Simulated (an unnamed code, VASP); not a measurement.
# Al2H3 in VASP and in the unnamed code

```xyz
10
Lattice="-2.6959 -0.3469 -0.0199 -0.0450 0.7735 -6.6901 -0.5940 -6.0581 0.8635" Properties=species:S:1:pos:R:3 pbc="T T T"
Al    0.2975   -2.5838   -3.9744
Al   -1.3399   -0.4483   -4.8931
Al   -2.1345   -5.1457   -1.0923
Al    0.1654   -1.7812   -0.5089
H    -2.3537   -3.1076   -6.6190
H    -2.8347    0.6902   -7.7672
H    -0.8737   -4.2461   -1.9143
H    -1.3709   -0.3289   -3.1027
H    -2.1642   -4.7169   -4.2181
H     0.2298   -2.1661   -2.2348
```

Change from the starting cell: cell x2, atoms moved at random (sigma 0.05 Å) and cell strained at random (1.5 %), then relaxed without symmetry.

Alike in both runs: functional PBE; k mesh 6 × 4 × 4; occupations gaussian, width 0.2 eV; no spin polarisation.

The unnamed code relaxed the structure, and its values are those at the end. VASP's run is a single point on that final structure, the one shown.

|  | VASP | unnamed code |
| --- | --- | --- |
| version | VASP 6.6.1 | unnamed code |
| potentials or method | VASP PAW PBE potentials, release 64 (Al, H) | scalar-relativistic, plane waves, PAW |
| plane-wave cutoff (eV) | 520 | 420 |
| valence electrons in the cell | 18 | 18 |

|  | VASP | unnamed code | unnamed code less VASP |
| --- | --- | --- | --- |
| gap on the k mesh at the Fermi level (eV) | none | none | - |
| pressure (GPa) | -0.1 | 0.0 | +0.14 |
| rms of the force components (eV/Å) | 0.003 | 0.003 | 0.0000 |

A gap of «none» marks a metal or a gap that the smearing closes. With one functional, cell and mesh, what is left measures potentials, basis and numerics.

The k mesh is coarse, so the values compare programs but aren't converged.

Cost of the runs:

|  | VASP | unnamed code |
| --- | --- | --- |
| wall time | not given | 248 s |
| run on | 1 core | 1 thread |
| processor | AMD EPYC 9R45 (Zen 5) | Intel Xeon 6975P-C (Granite Rapids) |
| launch command | `mpirun -np 1 vasp_std > vasp.out` | `dft run input.yaml --threads 1 --pin off --max-ram 2560MiB --backend cpu --events-out ev --progress --plain --runs-dir out` |

Each run was timed once on a shared host, so it is rough. The unnamed code's time covers its whole relaxation, of 40 steps. The unnamed code was a development build. These times show the scale of the cost.
